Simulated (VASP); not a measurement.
# LuBe3 (Pm-3m) in VASP: single point with LDA

Aim: the single point of LuBe3 with LDA.

Everything below comes from runs of VASP 6.6.1. Logs are shortened: lines on timing, memory, paths and dates and some standing lists are left out, and cuts for length are marked.

## Step 1: The cell of the first run

It takes space group Pm-3m (No. 221, cubic). Conventional cell: a = 3.762 Å, b = 3.762 Å, c = 3.762 Å, α = 90.00°, β = 90.00°, γ = 90.00°. Within 3.5 Å of Lu (site symmetry m-3m) lie 12 Be at 2.66 Å. Be (site symmetry 4/mmm) has 4 Lu at 2.66 Å and 8 Be at 2.66 Å within 3.5 Å.

## Step 2: Single point, LDA

File INCAR:

```
SYSTEM = LuBe3
ALGO     = Normal         ! electronic algorithm
EDIFF    = 1E-6           ! SCF threshold, eV
ENCUT    = 600            ! plane-wave cutoff, eV
GGA      = CA             ! functional
GGA_COMPAT= .False.      
ISIF     = 2              ! what is computed and relaxed
ISMEAR   = 1              ! smearing method
LASPH    = .True.         ! aspherical terms in the spheres
LCHARG   = .False.        ! write CHGCAR
LREAL    = .False.        ! projectors in reciprocal space
LWAVE    = .False.        ! write WAVECAR
NBANDS   = 24             ! bands
NELM     = 120            ! most SCF steps
PREC     = Accurate       ! precision mode
SIGMA    = 0.05           ! smearing width, eV
```

File KPOINTS:

```
k-points
0
Gamma
  6 6 6
  0 0 0
```

File POSCAR:

```
LuBe3
1.0
    3.7622804165      0.0000000000      0.0000000000
    0.0000000000      3.7622804165      0.0000000000
    0.0000000000      0.0000000000      3.7622804165
Lu Be
1 3
Direct
    0.0000000000      0.0000000000      0.0000000000
    0.0000000000      0.5000000000      0.5000000000
    0.5000000000      0.0000000000      0.5000000000
    0.5000000000      0.5000000000      0.0000000000
```

Potentials or basis: VASP PAW PBE potentials, release 64 (Lu, Be).

Run with:

```bash
$ cat potpaw_PBE.64/Lu/POTCAR potpaw_PBE.64/Be/POTCAR > POTCAR
$ mpirun -np 1 vasp_std > vasp.out
```

OUTCAR:

```text
SYSTEM = LuBe3
   EDIFF = 1E-6
   ENCUT = 600
   GGA = CA
   ISIF = 2
   ISMEAR = 1
   LASPH = .True.
   LREAL = .False.
   NELM = 120
   PREC = Accurate

 ion  position               nearest neighbor table
   1  0.000  0.000  0.000-   2 2.66   3 2.66   4 2.66   2 2.66   3 2.66   2 2.66   4 2.66   2 2.66
                             3 2.66   4 2.66   3 2.66   4 2.66
   2  0.000  0.500  0.500-   1 2.66   1 2.66   1 2.66   1 2.66
   3  0.500  0.000  0.500-   1 2.66   1 2.66   1 2.66   1 2.66
   4  0.500  0.500  0.000-   1 2.66   1 2.66   1 2.66   1 2.66

  LATTYP: Found a simple cubic cell.
 ALAT       =     3.7622804165

  Lattice vectors:

 A1 = (   3.7622804165,   0.0000000000,   0.0000000000)
 A2 = (   0.0000000000,   3.7622804165,   0.0000000000)
 A3 = (   0.0000000000,   0.0000000000,   3.7622804165)

Analysis of symmetry for initial positions (statically):
=====================================================================
 Subroutine PRICEL returns:
 Original cell was already a primitive cell.

 Routine SETGRP: Setting up the symmetry group for a
 simple cubic supercell.

 Subroutine GETGRP returns: Found 48 space group operations
 (whereof 48 operations were pure point group operations)
 out of a pool of 48 trial point group operations.

The static configuration has the point symmetry O_h .

Analysis of symmetry for dynamics (positions and initial velocities):
=====================================================================
 Subroutine PRICEL returns:
 Original cell was already a primitive cell.

 Routine SETGRP: Setting up the symmetry group for a
 simple cubic supercell.

 Subroutine GETGRP returns: Found 48 space group operations
 (whereof 48 operations were pure point group operations)
 out of a pool of 48 trial point group operations.

The dynamic configuration has the point symmetry O_h .

 Subroutine INISYM returns: Found 48 space group operations
 (whereof 48 operations are pure point group operations),
 and found     1 'primitive' translations

----------------------------------------------------------------------------------------

                                     Primitive cell

  volume of cell :      53.2542

  direct lattice vectors                    reciprocal lattice vectors
     3.762280416  0.000000000  0.000000000     0.265796243  0.000000000  0.000000000
     0.000000000  3.762280416  0.000000000     0.000000000  0.265796243  0.000000000
     0.000000000  0.000000000  3.762280416     0.000000000  0.000000000  0.265796243

  length of vectors
     3.762280416  3.762280416  3.762280416     0.265796243  0.265796243  0.265796243

  position of ions in fractional coordinates (direct lattice)
     0.000000000  0.000000000  0.000000000
     0.000000000  0.500000000  0.500000000
     0.500000000  0.000000000  0.500000000
     0.500000000  0.500000000  0.000000000

  ion indices of the primitive-cell ions
   primitive index   ion index
                 1           1
                 2           2
                 3           3
                 4           4

----------------------------------------------------------------------------------------

 KPOINTS: k-points

Automatic generation of k-mesh.
 Grid dimensions read from file:
 generate k-points for:    6    6    6

 Generating k-lattice:

  Cartesian coordinates                     Fractional coordinates (reciprocal lattice)
     0.044299374  0.000000000  0.000000000     0.166666667  0.000000000  0.000000000
     0.000000000  0.044299374  0.000000000     0.000000000  0.166666667  0.000000000
     0.000000000  0.000000000  0.044299374     0.000000000  0.000000000  0.166666667

  Length of vectors
     0.044299374  0.044299374  0.044299374

  Shift w.r.t. Gamma in fractional coordinates (k-lattice)
     0.000000000  0.000000000  0.000000000

 Subroutine IBZKPT returns following result:
 ===========================================

 Found     20 irreducible k-points:

 Following reciprocal coordinates:
            Coordinates               Weight
  0.000000  0.000000  0.000000      1.000000
  0.166667  0.000000  0.000000      6.000000
  0.333333  0.000000  0.000000      6.000000
  0.500000  0.000000  0.000000      3.000000
  0.166667  0.166667  0.000000     12.000000
  0.333333  0.166667  0.000000     24.000000
[... 12 lines left out ...]
  0.500000  0.500000  0.333333      6.000000
  0.500000  0.500000  0.500000      1.000000
   k-points           NKPTS =     20   k-points in BZ     NKDIM =     20   number of bands    NBANDS=     24
   number of dos      NEDOS =    301   number of ions     NIONS =      4
   total plane-waves  NPLWV =  27000
   dimension x,y,z NGX =    30 NGY =   30 NGZ =   30
   dimension x,y,z NGXF=    60 NGYF=   60 NGZF=   60
   ions per type =               1   3
   NGX,Y,Z   is equivalent  to a cutoff of  13.26, 13.26, 13.26 a.u.
   NGXF,Y,Z  is equivalent  to a cutoff of  26.51, 26.51, 26.51 a.u.
 SYSTEM =  LuBe3
   PREC   = accura    normal or accurate (medium, high low for compatibility)
   ISTART =      0    job   : 0-new  1-cont  2-samecut
   ICHARG =      2    charge: 1-file 2-atom 10-const
   ISPIN  =      1    spin polarized calculation?
   LNONCOLLINEAR =      F non collinear calculations
   LSORBIT =      F    spin-orbit coupling
   LASPH  =      T    aspherical Exc in radial PAW
   ENCUT  =  600.0 eV  44.10 Ry    6.64 a.u.   7.51  7.51  7.51*2*pi/ulx,y,z
   NELM   =    120;   NELMIN=  2; NELMDL= -5     # of ELM steps
   EDIFF  = 0.1E-05   stopping-criterion for ELM
   LREAL  =      F    real-space projection
   EDIFFG = 0.1E-04   stopping-criterion for IOM
   NSW    =      0    number of steps for IOM
   IBRION =     -1    ionic relax: 0-MD 1-quasi-New 2-CG
   NFREE  =      0    steps in history (QN), initial steepest desc. (CG)
   ISIF   =      2    stress and relaxation
   ISYM   =      2    0-nonsym 1-usesym 2-fastsym
   POTIM  = 0.5000    time-step for ionic-motion
   TEBEG  =    0.0;   TEEND  =   0.0 temperature during run
   PSTRESS=    0.0 pullay stress
   NELECT =      31.0000    total number of electrons
   NUPDOWN=      -1.0000    fix difference up-down
   EMIN   =  10.00;   EMAX   =-10.00  energy-range for DOS
   EFERMI =   0.00;   METHOD = LEGACY
   ISMEAR =     1;   SIGMA  =   0.05  broadening in eV -4-tet -1-fermi 0-gaus
   EFERMI_NEDOS =   21; number of points for ismear=-14 and -15
   IALGO  =     38    algorithm
   IMIX   =      4    mixing-type and parameters
     AMIX     =   0.40;   BMIX     =  1.00
     AMIX_MAG =   1.60;   BMIX_MAG =  1.00
  volume/ion in A,a.u.               =      13.31        89.84
  Fermi-wavevector in a.u.,A,eV,Ry     =   1.366924  2.583111 25.422215  1.868480
  Thomas-Fermi vector in A             =   2.493021
   LORBIT       =      0    0 simple, 1 ext, 2 COOP (PROOUT), +10 PAW based schemes
   GGA     = CA    functional components
   LHFCALC =     F    Hartree Fock is set to
   AEXX    =    0.0000 exact exchange contribution
   IVDW    =     0    specifies the selected vdW correction
   LEPSILON=     F    determine dielectric tensor
   LRPA    =     F    only Hartree local field effects (RPA)
 non-spin polarized calculation
 Methfessel and Paxton  Order N= 1 SIGMA  =   0.05
  energy-cutoff  :      600.00
  volume of cell :       53.25
 maximum number of plane-waves:      1800
   NGX = 15   NGY = 15   NGZ = 15

 number of electron      31.0000003 magnetization

 Free energy of the ion-electron system (eV)
  ---------------------------------------------------
  ext. energy  EPLUGINS =         0.00000000
  ---------------------------------------------------
  free energy    TOTEN  =       -16.11299969 eV

  energy without entropy =      -16.11272315  energy(sigma->0) =      -16.11290751

 E-fermi :   3.0576     XC(G=0): -10.8590

 val. band max:        3.0099979069   @ k =   0.5000   0.1667   0.0000
 cond. band min:       3.0666915865   @ k =   0.5000   0.3333   0.1667
 fundamental gap:      0.0566936797
 Fermi energy:         3.0575807270

 k-point     1 :       0.0000    0.0000    0.0000
  band No.  band energies     occupation
      1     -51.2141      2.00000
      2     -22.1285      2.00000
      3     -22.1285      2.00000
      4     -22.1285      2.00000
      5      -4.5345      2.00000
      6      -0.6063      2.00000
[... 16 lines left out ...]
     23       9.6334      0.00000
     24       9.6334      0.00000

 k-point     2 :       0.1667    0.0000    0.0000
  band No.  band energies     occupation
      1     -51.2132      2.00000
      2     -22.1658      2.00000
      3     -22.1242      2.00000
      4     -22.1242      2.00000
      5      -4.2217      2.00000
      6      -0.6084      2.00000
[... 16 lines left out ...]
     23      11.0235      0.00000
     24      11.0235      0.00000

 k-point     3 :       0.3333    0.0000    0.0000
  band No.  band energies     occupation
      1     -51.2115      2.00000
      2     -22.2394      2.00000
      3     -22.1157      2.00000
      4     -22.1157      2.00000
      5      -3.3477      2.00000
      6      -0.6726      2.00000
[... 16 lines left out ...]
     23      11.3677      0.00000
     24      11.3677      0.00000

 k-point     4 :       0.5000    0.0000    0.0000
  band No.  band energies     occupation
      1     -51.2106      2.00000
      2     -22.2756      2.00000
      3     -22.1114      2.00000
      4     -22.1114      2.00000
      5      -2.2622      2.00000
      6      -1.7390      2.00000
[... 16 lines left out ...]
     23      10.7872      0.00000
     24      10.7872      0.00000

 k-point     5 :       0.1667    0.1667    0.0000
  band No.  band energies     occupation
      1     -51.2123      2.00000
      2     -22.1617      2.00000
      3     -22.1615      2.00000
      4     -22.1200      2.00000
      5      -3.9140      2.00000
      6      -0.6050      2.00000
[... 16 lines left out ...]
     23      11.4804      0.00000
     24      11.7495      0.00000

 k-point     6 :       0.3333    0.1667    0.0000
  band No.  band energies     occupation
      1     -51.2106      2.00000
      2     -22.2353      2.00000
      3     -22.1532      2.00000
      4     -22.1115      2.00000
      5      -3.0578      2.00000
      6      -0.6519      2.00000
[... 16 lines left out ...]
     23      10.6347      0.00000
     24      12.1795      0.00000
[... 271 lines left out ...]
 k-point    17 :       0.3333    0.3333    0.3333
  band No.  band energies     occupation
      1     -51.2062      2.00000
      2     -22.2157      2.00000
      3     -22.2157      2.00000
      4     -22.2157      2.00000
      5      -1.4020      2.00000
      6      -0.6028      2.00000
[... 16 lines left out ...]
     23      12.2973      0.00000
     24      12.3928      0.00000

 k-point    18 :       0.5000    0.3333    0.3333
  band No.  band energies     occupation
      1     -51.2053      2.00000
      2     -22.2525      2.00000
      3     -22.2119      2.00000
      4     -22.2118      2.00000
      5      -0.9373      2.00000
      6      -0.5844      2.00000
[... 16 lines left out ...]
     23      12.5558      0.00000
     24      12.8951      0.00000

 k-point    19 :       0.5000    0.5000    0.3333
  band No.  band energies     occupation
      1     -51.2044      2.00000
      2     -22.2487      2.00000
      3     -22.2487      2.00000
      4     -22.2082      2.00000
      5      -0.7945      2.00000
      6      -0.5788      2.00000
[... 16 lines left out ...]
     23      12.5077      0.00000
     24      12.5738      0.00000

 k-point    20 :       0.5000    0.5000    0.5000
  band No.  band energies     occupation
      1     -51.2035      2.00000
      2     -22.2451      2.00000
      3     -22.2451      2.00000
      4     -22.2451      2.00000
      5      -0.7333      2.00000
      6      -0.5696      2.00000
[... 16 lines left out ...]
     23      13.4563      0.00000
     24      13.4563      0.00000

------------------------ aborting loop because EDIFF is reached ----------------------------------------

  FORCE on cell =-STRESS in cart. coord.  units (eV):
  Direction    XX          YY          ZZ          XY          YZ          ZX
  --------------------------------------------------------------------------------------
  -------------------------------------------------------------------------------------
  Total        0.2910571      0.2910571      0.2910571      0.0000000      0.0000000     -0.0000000
  in kB        8.7565961      8.7565961      8.7565961      0.0000000      0.0000000     -0.0000000
  external PRESSURE =       8.7565961 kB  Pullay stress =       0.0000000 kB

 VOLUME and BASIS-vectors are now :
 -----------------------------------------------------------------------------
  energy-cutoff  :      600.00
  volume of cell :       53.25
      direct lattice vectors                 reciprocal lattice vectors
     3.762280416  0.000000000  0.000000000     0.265796243  0.000000000  0.000000000
     0.000000000  3.762280416  0.000000000     0.000000000  0.265796243  0.000000000
     0.000000000  0.000000000  3.762280416     0.000000000  0.000000000  0.265796243

 POSITION                                       TOTAL-FORCE (eV/Angst)
 -----------------------------------------------------------------------------------
      0.00000      0.00000      0.00000         0.000000      0.000000      0.000000
      0.00000      1.88114      1.88114         0.000000      0.000000      0.000000
      1.88114      0.00000      1.88114         0.000000      0.000000      0.000000
      1.88114      1.88114      0.00000         0.000000      0.000000      0.000000
 -----------------------------------------------------------------------------------
    total drift:                                0.000000      0.000000     -0.000000

  FREE ENERGIE OF THE ION-ELECTRON SYSTEM (eV)
  ---------------------------------------------------
  free  energy   TOTEN  =       -16.1129996919 eV

  energy  without entropy=      -16.1127231508  energy(sigma->0) =      -16.11290751
```

Run time: 39 s. Hardware: 1 thread of Intel Xeon (Emerald Rapids), shared host; peak memory 0.18 GiB.

Results:

* Free energy: -16.1130 eV
* Pressure: 0.9 GPa
* Band gap on the k mesh: zero (an odd number of electrons rules out a gap without spin polarisation)

Caveat: the PAW data sets were made with another functional, which shifts forces and pressure a little; spin-orbit coupling is left out, which moves the levels of the heavy elements.

The gap in the log of VASP goes by the Fermi energy; the results here count the filled bands.